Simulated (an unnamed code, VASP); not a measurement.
## One calculation of Si2W, two programs

INCAR

```
PREC = Accurate
ENCUT = 520
EDIFF = 1E-6
ISMEAR = 0
SIGMA = 0.15
LREAL = F
LASPH = T
NELM = 100
ALGO = Normal
ISIF = 2
LWAVE = F
LCHARG = T
LELF = T
LVHAR = T
NBANDS = 18
```

Contents of KPOINTS:

```
regular mesh
0
Gamma
  20 20 20
```

The input POSCAR:

```
Si2W
1.0
   -1.5575755597      1.5575755597      3.5765050002
    1.5575755597     -1.5575755597      3.5765050002
    1.5575755597      1.5575755597     -3.5765050002
Si W
2 1
Direct
    0.3346644983      0.3346644983      0.0000000000
    0.6653355017      0.6653355017      0.0000000000
    0.0000000000      0.0000000000      0.0000000000
```

Input for the unnamed code:

```yaml
crystal:
  lattice:
    - [-1.5575755597, 1.5575755597, 3.5765050002]
    - [1.5575755597, -1.5575755597, 3.5765050002]
    - [1.5575755597, 1.5575755597, -3.5765050002]
  atoms:
    - { symbol: Si, position: [0.3346644983, 0.3346644983, 0.0] }
    - { symbol: Si, position: [0.6653355017, 0.6653355017, 0.0] }
    - { symbol: W, position: [0.0, 0.0, 0.0] }
basis:
  ecutwfc: 420
kpoints:
  mp_grid: { grid: [20, 20, 20] }
hamiltonian:
  xc: lda
  pseudopotentials: { kind: paw, paw: { folder: soft_1 } }
scf:
  occupations: { method: gaussian, width: 0.15 }
output:
  forces: true
  stress: true
  eigenvalues: true
```

Alike in both runs: task single point; functional LDA; k mesh 20 × 20 × 20; occupations gaussian, width 0.15 eV; no spin polarisation.

```csv
,VASP,unnamed code
version,VASP 6.6.1,unnamed code
potentials or method,"VASP PAW LDA potentials, release 64 (Si, W_sv), cutoff 520 eV","scalar-relativistic, plane waves, PAW"
valence electrons in the cell,22,22
```

The unnamed code gave:

- gap on the k mesh at the Fermi level (eV): none
- rms of the force components (eV/Å): 0.108

Task: Which values does VASP return?

Result: gap on the k mesh at the Fermi level (eV): none; rms of the force components (eV/Å): 0.109.

LDA's correlation is that of Perdew and Zunger in VASP and of Perdew and Wang (1992) in the unnamed code. Atom by atom the forces differ by 0.001 eV/Å (rms over components). A gap of «none» marks a metal or a gap that the smearing closes.

Neither program's run includes spin-orbit coupling.

Cost of the runs:

|  | unnamed code | VASP |
| --- | --- | --- |
| wall time | 18 s | not given |
| run on | 2 threads | 1 core |
| processor | Arm Neoverse N1 | Intel Xeon 6975P-C (Granite Rapids) |
| launch command | `dft run input.yaml --threads 2 --pin off --max-ram 4096MiB --backend cpu --events-out ev --progress --plain --runs-dir out` | `mpirun -np 1 vasp_std > vasp.out` |

Each time is that of a single run on a host shared with other jobs, which can slow it. A time includes anything else that the run computed. The unnamed code was a development build. These times show the scale of the cost.
